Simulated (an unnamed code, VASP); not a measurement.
**Two plane-wave programs on SnTe**

Contents of INCAR:

```
PREC = Accurate
ENCUT = 520
EDIFF = 1E-6
ISMEAR = 0
SIGMA = 0.03
LREAL = F
LASPH = T
NELM = 80
ALGO = Normal
ISIF = 2
LWAVE = F
LCHARG = F
GGA = PE
NBANDS = 17
```

KPOINTS

```
regular mesh
0
Gamma
  10 10 10
```

Contents of POSCAR:

```
SnTe
1.0
    0.0000000000      3.1795589142      3.1795589142
    3.1795589142      0.0000000000      3.1795589142
    3.1795589142      3.1795589142      0.0000000000
Sn Te
1 1
Direct
    0.0028694672     -0.0028694672     -0.0028694672
    0.4973304510      0.5026695490      0.5026695490
```

Input for the unnamed code:

```yaml
crystal:
  lattice:
    - [0.0, 3.1795589142, 3.1795589142]
    - [3.1795589142, 0.0, 3.1795589142]
    - [3.1795589142, 3.1795589142, 0.0]
  atoms:
    - { symbol: Sn, position: [0.0028694672, -0.0028694672, -0.0028694672] }
    - { symbol: Te, position: [0.497330451, 0.502669549, 0.502669549] }
basis:
  ecutwfc: 420
kpoints:
  mp_grid: { grid: [10, 10, 10] }
hamiltonian:
  xc: pbe
scf:
  occupations: { method: gaussian, width: 0.03 }
output:
  forces: true
  stress: true
  eigenvalues: true
```

Change from the starting cell: mode 1 frozen in at -0.018 Å, equal normal strain along x, y and z -0.0083.

Alike in both runs: task single point; functional PBE; k mesh 10 × 10 × 10; occupations gaussian, width 0.03 eV; no spin polarisation.

|  | VASP | unnamed code |
| --- | --- | --- |
| version | VASP 6.6.1 | unnamed code |
| potentials or method | VASP PAW PBE potentials, release 64 (Sn_d, Te) | scalar-relativistic, plane waves, PAW |
| plane-wave cutoff (eV) | 520 | 420 |
| valence electrons in the cell | 20 | 30 |

The unnamed code gave:

| Item | Value |
| --- | --- |
| gap on the k mesh at the Fermi level (eV) | 0.09 |
| least direct gap on the mesh (eV) | 0.09 |
| pressure (GPa) | 1.0 |
| rms of the force components (eV/Å) | 0.004 |

Question: What did VASP give for the same quantities?

Answer: gap on the k mesh at the Fermi level (eV): 0.09; least direct gap on the mesh (eV): 0.09; pressure (GPa): 1.0; rms of the force components (eV/Å): 0.003.

Atom by atom the forces differ by 0.001 eV/Å (rms over components). VASP's potentials hold 20 valence electrons a cell and the unnamed code's 30, so a difference there can come from the potentials and not from the codes.

Neither program's run includes spin-orbit coupling.

Run times:

|  | unnamed code | VASP |
| --- | --- | --- |
| wall time | 13 s | not given |
| run on | 1 thread | 1 core |
| processor | Arm Neoverse V1 | AMD EPYC 9R45 (Zen 5) |
| launch command | `dft run input.yaml --threads 1 --pin off --max-ram 2048MiB --backend cpu --events-out ev --progress --plain --runs-dir out` | `mpirun -np 1 vasp_std > vasp.out` |

Each time is that of a single run on a host shared with other jobs, which can slow it. A time includes anything else that the run computed. The unnamed code was a development build.
